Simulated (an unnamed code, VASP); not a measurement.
Zn5CdS6: VASP beside the unnamed code

```
CELL_PARAMETERS angstrom
0.00037 -0.00021 6.38793
6.75749 0.00032 0.00040
-3.37845 5.85221 -0.00040
ATOMIC_POSITIONS crystal
Zn 0.99957 0.66051 0.99986
Zn 0.99960 0.33947 0.33917
Zn 0.99961 0.00013 0.66048
Zn 0.50053 0.66664 0.33347
Zn 0.50065 0.33324 0.66680
Cd 0.50080 0.99998 0.00022
S 0.36879 0.64550 0.00011
S 0.36882 0.35442 0.35455
S 0.36884 0.99996 0.64572
S 0.90062 0.99996 0.99986
S 0.87104 0.66678 0.33329
S 0.87111 0.33341 0.66649
```

Change from the starting cell: cell x1, atoms moved at random (sigma 0.1 Å) and cell strained at random (1.5 %), then relaxed without symmetry.

Alike in both runs: functional PBE; k mesh 2 × 3 × 3; occupations gaussian, width 0.1 eV; no spin polarisation.

The unnamed code relaxed the structure, and its values are those at the end. VASP's run is a single point on that final structure, the one shown.

```csv
,VASP,unnamed code
version,VASP 6.6.1,unnamed code
potentials or method,"VASP PAW PBE potentials, release 64 (Zn, Cd, S)","scalar-relativistic, plane waves, PAW"
plane-wave cutoff (eV),520,420
valence electrons in the cell,108,116
```

|  | VASP | unnamed code | unnamed code less VASP |
| --- | --- | --- | --- |
| gap on the k mesh at the Fermi level (eV) | 1.84 | 1.83 | -0.004 |
| least direct gap on the mesh (eV) | 1.84 | 1.83 | -0.004 |
| pressure (GPa) | 0.2 | 0.0 | -0.18 |
| rms of the force components (eV/Å) | 0.006 | 0.002 | -0.0047 |

VASP's potentials hold 108 valence electrons a cell and the unnamed code's 116, so a difference there can come from the potentials and not from the codes.

The k mesh is coarse, so the values compare programs but aren't converged.

How long it took:

- unnamed code: 12 s of wall time on 4 threads of an AMD EPYC 9R45 (Zen 5), started by `dft run input.yaml --threads 4 --pin off --max-ram 8192MiB --backend cpu --events-out ev --progress --plain --runs-dir out`.

Each run was timed once on a host shared with other jobs, which can slow it. The unnamed code's time covers its whole relaxation, of 5 steps. The unnamed code was a development build. These times show the scale of the cost.
